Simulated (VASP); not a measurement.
Wanted: the native input for a VASP 6.6.1 run.

```yaml
Task: single point
Functional: PBE
Potentials_or_basis: VASP PAW PBE potentials, release 64 (In_d, P)
Cutoff: 400 eV
k_mesh: 3 × 3 × 1
Occupations: gaussian, width 0.01 eV
Spin: no spin polarisation
Dipole_correction: yes
Further_INCAR_settings: ALGO = Normal; EDIFF = 1e-06; NBANDS = 16; NELMDL = -8
```

The structure of InP lies in POSCAR:

```
InP
1.0
    4.1978212080      0.0000000000      0.0000000000
   -2.0989106040      3.6354198067      0.0000000000
    0.0000000000      0.0000000000     24.6000000000
In P
1 1
Direct
    0.3333333333      0.6666666667      0.3250095251
    0.6666666667      0.3333333333      0.3416571415
```

One way to write it, as run:

INCAR

```
SYSTEM = InP
PREC     = Accurate       ! precision mode
ENCUT    = 400            ! plane-wave cutoff, eV
EDIFF    = 1E-6           ! SCF threshold, eV
ISMEAR   = 0              ! smearing method
SIGMA    = 0.01           ! smearing width, eV
LREAL    = .False.        ! projectors in reciprocal space
LASPH    = .True.         ! aspherical terms in the spheres
NELM     = 120            ! most SCF steps
ALGO     = Normal         ! electronic algorithm
ISIF     = 2              ! what is computed and relaxed
LWAVE    = .False.        ! write WAVECAR
LCHARG   = .True.         ! write CHGCAR
LDIPOL   = .True.       
IDIPOL   = 3            
DIPOL    = 0.5 0.5 0.333
GGA      = PE             ! functional
LELF     = .True.         ! ELF
LVHAR    = .True.       
LVACPOTAV= .True.       
NBANDS   = 16             ! bands
GGA_COMPAT= .False.      
NELMDL   = -8
```

KPOINTS

```
Automatic mesh
0
Gamma
  3 3 1
  0 0 0
```

Potentials or basis: VASP PAW PBE potentials, release 64 (In_d, P).

Command:

```console
$ cat potpaw_PBE.64/In_d/POTCAR potpaw_PBE.64/P/POTCAR > POTCAR
$ mpirun -np 1 vasp_std > vasp.out
```

Results of the run:

- Largest force: 0.202 eV/Å
- Band gap on the k mesh: 0.99 eV (least direct gap 1.26 eV)

Caveat: the k points lie up to 0.58 Å⁻¹ apart; spin-orbit coupling is left out, which moves the levels of the heavy elements.

It took 73 s on 1 thread of Intel(R) Xeon(R) Processor (Emerald Rapids), with other jobs on the host, peak memory 0.33 GiB.
